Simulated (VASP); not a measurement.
Wanted: the native input for a VASP 6.6.1 run.

* Task: single point
* Functional: LDA
* Potentials or basis: VASP PAW LDA potentials, release 64 (Ir_sv_GW)
* Cutoff: 560 eV
* k mesh: 16 × 16 × 12
* Occupations: gaussian, width 0.15 eV
* Spin: no spin polarisation
* Dipole correction: no
* Further INCAR settings: ALGO = Normal; EDIFF = 1e-06; NBANDS = 24

The structure of Ir lies in POSCAR:

```
Ir
1.0
    0.0000000000     -1.9054060557     -1.9054060557
    0.0000000000      1.9054060557     -1.9054060557
    3.8108121114      0.0000000000      0.0000000000
Ir
2
Direct
    0.5201531846      0.4798468154      0.4943843991
   -0.0201531846      0.0201531846      0.0056156009
```

This cell differs from its parent crystal: atoms displaced along several vibrational modes.

One way to write it, as run:

INCAR

```
PREC     = Accurate       # precision mode
ENCUT    = 560            # plane-wave cutoff, eV
EDIFF    = 1E-6           # SCF threshold, eV
ISMEAR   = 0              # smearing method
SIGMA    = 0.15           # smearing width, eV
LREAL    = False          # projectors in reciprocal space
LASPH    = True           # aspherical terms in the spheres
NELM     = 120            # most SCF steps
ALGO     = Normal         # electronic algorithm
ISIF     = 2              # what is computed and relaxed
LWAVE    = False          # write WAVECAR
LCHARG   = False          # write CHGCAR
GGA      = CA             # functional
NBANDS   = 24             # bands
GGA_COMPAT= False
```

KPOINTS

```
Automatic mesh
0
Gamma
  16 16 12
```

Potentials or basis: VASP PAW LDA potentials, release 64 (Ir_sv_GW).

Command:

```bash
$ cat potpaw_LDA.64/Ir_sv_GW/POTCAR > POTCAR
$ mpirun -np 1 vasp_std > vasp.out
```

Results of the run:

The pressure is 2.6 GPa and the largest force is 1.427 eV/Å. The band gap on the k mesh is zero (bands 17 and 18 overlap by 3.24 eV).

Caveat: the cell differs from its parent crystal (atoms displaced along several vibrational modes); the stress differs along the axes, from -1 to 4 GPa; spin-orbit coupling is left out, which moves the levels of the heavy elements; forces of over 1 eV/Å act on the atoms, so gaps and moduli don't describe the material at rest.

Wall time 5 min on 1 thread of Intel(R) Xeon(R) Platinum 8488C (Sapphire Rapids), with other jobs on the host, peak memory 0.58 GiB.
